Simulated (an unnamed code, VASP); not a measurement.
One calculation of Pd, two programs

```xyz
2
Lattice="0.0000 2.8674 2.8674 2.8674 0.0000 2.8674 2.8674 2.8674 0.0000" Properties=species:S:1:pos:R:3 pbc="T T T"
Pd    0.7168    0.7168    0.7168
Pd    5.0179    5.0179    5.0179
```

Alike in both runs: functional r2SCAN; k mesh 10 × 10 × 10; occupations fermi-dirac, width 0.05 eV; collinear spin.

The unnamed code relaxed the structure, and its values are those at the end. VASP's run is a single point on that final structure, the one shown.

|  | VASP | unnamed code |
| --- | --- | --- |
| version | VASP 6.6.1 | unnamed code |
| potentials or method | VASP PAW PBE potentials, release 64 (Pd) | plane waves (500 eV) with PAW, scalar-relativistic |
| plane-wave cutoff (eV) | 520 | 500 |
| valence electrons in the cell | 20 | 36 |

|  | VASP | unnamed code | unnamed code less VASP |
| --- | --- | --- | --- |
| pressure (GPa) | 0.0 | 0.0 | -0.04 |
| net moment per atom (μB) | 0.00 | 0.51 | +0.508 |
| size of the moment on the site where the two differ most (μB) | 0.00 | 0.51 | +0.510 |

The net moments are unlike, so the other rows may belong to different states. VASP's potentials were made for PBE, not for r2SCAN. Site moments also hang on the region over which each program counts them. VASP's potentials hold 20 valence electrons a cell and the unnamed code's 36, so a difference there can come from the potentials and not from the codes. The unnamed code's warnings: seeded moment not kept.

How long it took:

- unnamed code: 241 s of wall time on 1 thread of an Intel Xeon Platinum 8259CL (Skylake/Cascade Lake), started by `dft run input.yaml --threads 1 --pin off --max-ram 3584MiB --backend cpu --events-out ev --progress --plain --runs-dir out`.

Each run was timed once on a host shared with other jobs, which can slow it. The unnamed code's time covers its whole relaxation, of 7 steps. The unnamed code was a development build.
